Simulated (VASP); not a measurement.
# KSi3 (P4_2/mmc) in VASP: relaxation of cell and atoms with PBE

Aim: the relaxation of cell and atoms of KSi3 with PBE.

Everything below comes from runs of VASP 6.6.1. Logs are shortened: lines on timing, memory, paths and dates and some standing lists are left out, and cuts for length are marked.

## (1) The cell of the first run

The structure is tetragonal, space group P4_2/mmc (No. 131). Conventional cell: a = 4.433 Å, b = 4.433 Å, c = 9.294 Å, α = 90.00°, β = 90.00°, γ = 90.00°. K (site symmetry mmm) has 14 Si at 3.21 to 3.49 Å within 4.2 Å. Within 3.1 Å of Si (site symmetry 2mm) lie 3 Si at 2.31 to 2.51 Å. Within 3.3 Å of Si (site symmetry -4m2) lie 4 Si at 2.51 Å and 4 K at 3.21 Å.

## (2) Relaxation of cell and atoms, PBE

INCAR reads:

```
SYSTEM = KSi3
ALGO = Normal ; EDIFF = 1E-6
EDIFFG = -0.01 ; ENCUT = 600
GGA = PE ; IBRION = 2
ISIF = 3 ; ISMEAR = 0
LASPH = .True. ; LCHARG = .False.
LREAL = .False. ; LWAVE = .False.
NELM = 60 ; NSW = 100
PREC = Accurate ; SIGMA = 0.1
```

KPOINTS reads:

```
Automatic mesh
0
Gamma
  8 8 4
  0.5 0.5 0.5
```

POSCAR reads:

```
KSi3
1.0
    4.4329832632      0.0000000000      0.0000000000
    0.0000000000      4.4329832632      0.0000000000
    0.0000000000      0.0000000000      9.2941665722
K Si
2 6
Direct
    0.0000000000      0.5000000000      0.0000000000
    0.5000000000      0.0000000000      0.5000000000
    0.0000000000      0.5000000000      0.3757905585
    0.5000000000      0.0000000000      0.1242094415
    0.0000000000      0.5000000000      0.6242094415
    0.5000000000      0.0000000000      0.8757905585
    0.0000000000      0.0000000000      0.7500000000
    0.0000000000      0.0000000000      0.2500000000
```

Potentials or basis: VASP PAW PBE potentials, release 64 (K_sv, Si).

On the command line:

```console
> cat potpaw_PBE.64/K_sv/POTCAR potpaw_PBE.64/Si/POTCAR > POTCAR
> mpirun -np 1 vasp_std > vasp.out
```

OUTCAR:

```text
SYSTEM = KSi3
   EDIFF = 1E-6
   EDIFFG = -0.01
   ENCUT = 600
   GGA = PE
   IBRION = 2
   ISIF = 3
   ISMEAR = 0
   LASPH = .True.
   LREAL = .False.
   NELM = 60
   NSW = 100
   PREC = Accurate

 ion  position               nearest neighbor table
   1  0.000  0.500  0.000-   7 3.21   8 3.21   7 3.21   8 3.21   4 3.34   6 3.34   4 3.34   6 3.34
                             4 3.34   6 3.34   4 3.34   6 3.34
   2  0.500  0.000  0.500-   7 3.21   8 3.21   7 3.21   8 3.21   3 3.34   5 3.34   3 3.34   5 3.34
                             3 3.34   5 3.34   3 3.34   5 3.34
   3  0.000  0.500  0.376-   5 2.31   8 2.51   8 2.51   2 3.34   2 3.34   2 3.34   2 3.34
   4  0.500  0.000  0.124-   6 2.31   8 2.51   8 2.51   1 3.34   1 3.34   1 3.34   1 3.34
   5  0.000  0.500  0.624-   3 2.31   7 2.51   7 2.51   2 3.34   2 3.34   2 3.34   2 3.34
   6  0.500  0.000  0.876-   4 2.31   7 2.51   7 2.51   1 3.34   1 3.34   1 3.34   1 3.34
   7  0.000  0.000  0.750-   5 2.51   6 2.51   5 2.51   6 2.51   1 3.21   1 3.21   2 3.21   2 3.21

   8  0.000  0.000  0.250-   3 2.51   4 2.51   3 2.51   4 2.51   1 3.21   1 3.21   2 3.21   2 3.21

  LATTYP: Found a simple tetragonal cell.
 ALAT       =     4.4329832632
 C/A-ratio  =     2.0965941039

  Lattice vectors:

 A1 = (   4.4329832632,   0.0000000000,   0.0000000000)
 A2 = (   0.0000000000,   4.4329832632,   0.0000000000)
 A3 = (   0.0000000000,   0.0000000000,   9.2941665722)

Analysis of symmetry for initial positions (statically):
=====================================================================
 Subroutine PRICEL returns:
 Original cell was already a primitive cell.

 Routine SETGRP: Setting up the symmetry group for a
 simple tetragonal supercell.

 Subroutine GETGRP returns: Found 16 space group operations
 (whereof  8 operations were pure point group operations)
 out of a pool of 16 trial point group operations.

The static configuration has the point symmetry D_2h.
 The point group associated with its full space group is D_4h.

Analysis of symmetry for dynamics (positions and initial velocities):
=====================================================================
 Subroutine PRICEL returns:
 Original cell was already a primitive cell.

 Routine SETGRP: Setting up the symmetry group for a
 simple tetragonal supercell.

 Subroutine GETGRP returns: Found 16 space group operations
 (whereof  8 operations were pure point group operations)
 out of a pool of 16 trial point group operations.

The dynamic configuration has the point symmetry D_2h.
 The point group associated with its full space group is D_4h.

 Subroutine INISYM returns: Found 16 space group operations
 (whereof  8 operations are pure point group operations),
 and found     1 'primitive' translations

----------------------------------------------------------------------------------------

[... 96 lines left out ...]
   LASPH  =      T    aspherical Exc in radial PAW
   ENCUT  =  600.0 eV  44.10 Ry    6.64 a.u.   8.85  8.85 18.56*2*pi/ulx,y,z
   NELM   =     60;   NELMIN=  2; NELMDL= -5     # of ELM steps
   EDIFF  = 0.1E-05   stopping-criterion for ELM
   LREAL  =      F    real-space projection
   EDIFFG = -.1E-01   stopping-criterion for IOM
   NSW    =    100    number of steps for IOM
   IBRION =      2    ionic relax: 0-MD 1-quasi-New 2-CG
   NFREE  =      1    steps in history (QN), initial steepest desc. (CG)
   ISIF   =      3    stress and relaxation
   ISYM   =      2    0-nonsym 1-usesym 2-fastsym
   POTIM  = 0.5000    time-step for ionic-motion
   TEBEG  =    0.0;   TEEND  =   0.0 temperature during run
   PSTRESS=    0.0 pullay stress
   NELECT =      42.0000    total number of electrons
   NUPDOWN=      -1.0000    fix difference up-down
   EMIN   =  10.00;   EMAX   =-10.00  energy-range for DOS
   EFERMI =   0.00;   METHOD = LEGACY
   ISMEAR =     0;   SIGMA  =   0.10  broadening in eV -4-tet -1-fermi 0-gaus
   EFERMI_NEDOS =   21; number of points for ismear=-14 and -15
   IALGO  =     38    algorithm
   IMIX   =      4    mixing-type and parameters
     AMIX     =   0.40;   BMIX     =  1.00
     AMIX_MAG =   1.60;   BMIX_MAG =  1.00
  volume/ion in A,a.u.               =      22.83       154.07
  Fermi-wavevector in a.u.,A,eV,Ry     =   1.002976  1.895349 13.686918  1.005960
  Thomas-Fermi vector in A             =   2.135498
   LORBIT       =      0    0 simple, 1 ext, 2 COOP (PROOUT), +10 PAW based schemes
   GGA     = PE    functional components
   LHFCALC =     F    Hartree Fock is set to
   AEXX    =    0.0000 exact exchange contribution
   IVDW    =     0    specifies the selected vdW correction
   LEPSILON=     F    determine dielectric tensor
   LRPA    =     F    only Hartree local field effects (RPA)
 conjugate gradient relaxation of ions
 non-spin polarized calculation
 Gauss-broadening in eV      SIGMA  =   0.10
  energy-cutoff  :      600.00
  volume of cell :      182.64
 maximum number of plane-waves:      6117
 NGX is ok and might be reduce to    36

--------------------------------------- Ionic step        1  -------------------------------------------

 number of electron      41.9999999 magnetization

 Free energy of the ion-electron system (eV)
  ---------------------------------------------------
  ext. energy  EPLUGINS =         0.00000000
  ---------------------------------------------------
  free energy    TOTEN  =       -32.04302847 eV

  energy without entropy =      -32.02678910  energy(sigma->0) =      -32.03490878

------------------------ aborting loop because EDIFF is reached ----------------------------------------

  FORCE on cell =-STRESS in cart. coord.  units (eV):
  Direction    XX          YY          ZZ          XY          YZ          ZX
  --------------------------------------------------------------------------------------
  -------------------------------------------------------------------------------------
  Total        0.8909653      0.8909653     -1.8735965      0.0000000      0.0000000      0.0000000
  in kB        7.8157154      7.8157154    -16.4355415      0.0000000      0.0000000      0.0000000
  external PRESSURE =      -0.2680369 kB  Pullay stress =       0.0000000 kB
[... 197 lines left out ...]
--------------------------------------- Ionic step        6  -------------------------------------------

 number of electron      42.0000000 magnetization

 Free energy of the ion-electron system (eV)
  ---------------------------------------------------
  ext. energy  EPLUGINS =         0.00000000
  ---------------------------------------------------
  free energy    TOTEN  =       -32.07978488 eV

  energy without entropy =      -32.06523739  energy(sigma->0) =      -32.07251114

 E-fermi :   4.3583     XC(G=0):  -9.0895

 val. band max:        4.3297796216   @ k =   0.1875   0.0625   0.1250
 cond. band min:       4.3958487143   @ k =   0.4375   0.3125   0.3750
 fundamental gap:      0.0660690927
 Fermi energy:         4.3583205257

 k-point     1 :       0.0625    0.0625    0.1250
  band No.  band energies     occupation
      1     -25.8798      2.00000
      2     -25.8786      2.00000
      3      -9.6743      2.00000
      4      -9.5461      2.00000
      5      -9.4912      2.00000
      6      -9.4883      2.00000
[... 604 lines left out ...]
  FREE ENERGIE OF THE ION-ELECTRON SYSTEM (eV)
  ---------------------------------------------------
  free  energy   TOTEN  =       -32.0797848840 eV

  energy  without entropy=      -32.0652373886  energy(sigma->0) =      -32.07251114

 reached required accuracy - stopping structural energy minimisation
```

CONTCAR:

```text
KSi3
   1.00000000000000
     4.4982870155387547    0.0000000000000000    0.0000000000000000
    -0.0000000000000000    4.4982870155387547    0.0000000000000000
     0.0000000000000000    0.0000000000000000    9.0875844613794872
  K               Si
     2     6
Direct
     1.0000000000000000    0.5000000000000000    0.0000000000000000
     0.5000000000000000    1.0000000000000000    0.5000000000000000
     0.0000000000000000    0.5000000000000000    0.3742081695690781
     0.5000000000000000    1.0000000000000000    0.1257918304309219
     1.0000000000000000    0.5000000000000000    0.6257918304309220
     0.5000000000000000    1.0000000000000000    0.8742081695690780
     1.0000000000000000    1.0000000000000000    0.7500000000000000
     1.0000000000000000    1.0000000000000000    0.2500000000000000

  0.00000000E+00  0.00000000E+00  0.00000000E+00
  0.00000000E+00  0.00000000E+00  0.00000000E+00
  0.00000000E+00  0.00000000E+00  0.00000000E+00
  0.00000000E+00  0.00000000E+00  0.00000000E+00
  0.00000000E+00  0.00000000E+00  0.00000000E+00
  0.00000000E+00  0.00000000E+00  0.00000000E+00
  0.00000000E+00  0.00000000E+00  0.00000000E+00
  0.00000000E+00  0.00000000E+00  0.00000000E+00
```

It took 2.7 min on 1 thread of Intel Xeon 6975P-C (Granite Rapids), shared host; peak memory 0.38 GiB.

What came out:

```
Free energy                           : -32.0798 eV
Relaxed volume                        : 22.99 Å³/atom
Relaxed cell                          : a = 4.498 Å, b = 4.498 Å, c = 9.088 Å, α = 90.00°, β = 90.00°, γ = 90.00°
Space group after relaxing (to 0.1 Å) : P4_2/mmc (No. 131)
Energy gained by relaxing             : 4.6 meV/atom
Ionic steps                           : 6
Pressure after relaxing               : 0.0 GPa
Band gap on the k mesh                : zero (bands 21 and 22 overlap by 1.07 eV)
```

Step by step:
| step | energy change (eV) | largest force (eV/Å) | pressure (GPa) | volume (Å³) |
| --- | --- | --- | --- | --- |
| 1 | 0.0000 | 0.0124 | -0.03 | 182.64 |
| 2 | -0.0224 | 0.1578 | 0.22 | 182.52 |
| 3 | -0.0262 | 0.2703 | 0.40 | 182.44 |
| 4 | -0.0366 | 0.0298 | -0.03 | 184.03 |
| 5 | -0.0367 | 0.0210 | -0.04 | 184.09 |
| 6 | -0.0368 | 0.0010 | -0.02 | 183.88 |

Final structure:
```
CELL_PARAMETERS angstrom
4.49829 0.00000 0.00000
0.00000 4.49829 0.00000
0.00000 0.00000 9.08758
ATOMIC_POSITIONS crystal
K 0.00000 0.50000 0.00000
K 0.50000 0.00000 0.50000
Si 0.00000 0.50000 0.37421
Si 0.50000 0.00000 0.12579
Si 0.00000 0.50000 0.62579
Si 0.50000 0.00000 0.87421
Si 0.00000 0.00000 0.75000
Si 0.00000 0.00000 0.25000
```

The gap in the log of VASP goes by the Fermi energy; the results here count the filled bands.